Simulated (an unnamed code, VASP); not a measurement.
**Two plane-wave programs on Cu**

```
CELL_PARAMETERS angstrom
0.00000 1.86173 1.78039
1.86173 0.00000 1.78039
1.86173 1.86173 0.00000
ATOMIC_POSITIONS crystal
Cu 0.00000 0.00000 0.00000
```

Change from the starting cell: strain +0.030 along x and y, -0.015 along z, atoms carried along.

Alike in both runs: task single point; functional r2SCAN; k mesh 22 × 22 × 22; occupations gaussian, width 0.15 eV; no spin polarisation.

|  | VASP | unnamed code |
| --- | --- | --- |
| version | VASP 6.6.1 | unnamed code |
| potentials or method | VASP PAW PBE potentials, release 64 (Cu) | scalar-relativistic, plane waves, PAW |
| plane-wave cutoff (eV) | 520 | 500 |
| valence electrons in the cell | 11 | 19 |

|  | VASP | unnamed code | unnamed code less VASP |
| --- | --- | --- | --- |
| gap on the k mesh at the Fermi level (eV) | none | none | - |
| pressure (GPa) | -9.6 | -10.2 | -0.56 |
| traceless stress, the component that is largest in VASP (GPa) | 1.29 | 1.28 | -0.012 |

VASP's potentials were made for PBE, not for r2SCAN. A gap of «none» marks a metal or a gap that the smearing closes. VASP's potentials hold 11 valence electrons a cell and the unnamed code's 19, so a difference there can come from the potentials and not from the codes.

Run times:

|  | VASP | unnamed code |
| --- | --- | --- |
| wall time | not given | 34 s |
| run on | 1 core | 1 thread |
| processor | Intel Xeon Platinum 8259CL (Skylake/Cascade Lake) | Intel Xeon at 2.5 GHz (Skylake/Cascade Lake) |
| launch command | `mpirun -np 1 vasp_std > vasp.out` | `dft run input.yaml --threads 1 --pin off --max-ram 2560MiB --backend cpu --events-out ev --progress --plain --runs-dir out` |

Each time is that of a single run on a host shared with other jobs, which can slow it. A run may also have computed things that aren't shown. The unnamed code was a development build.
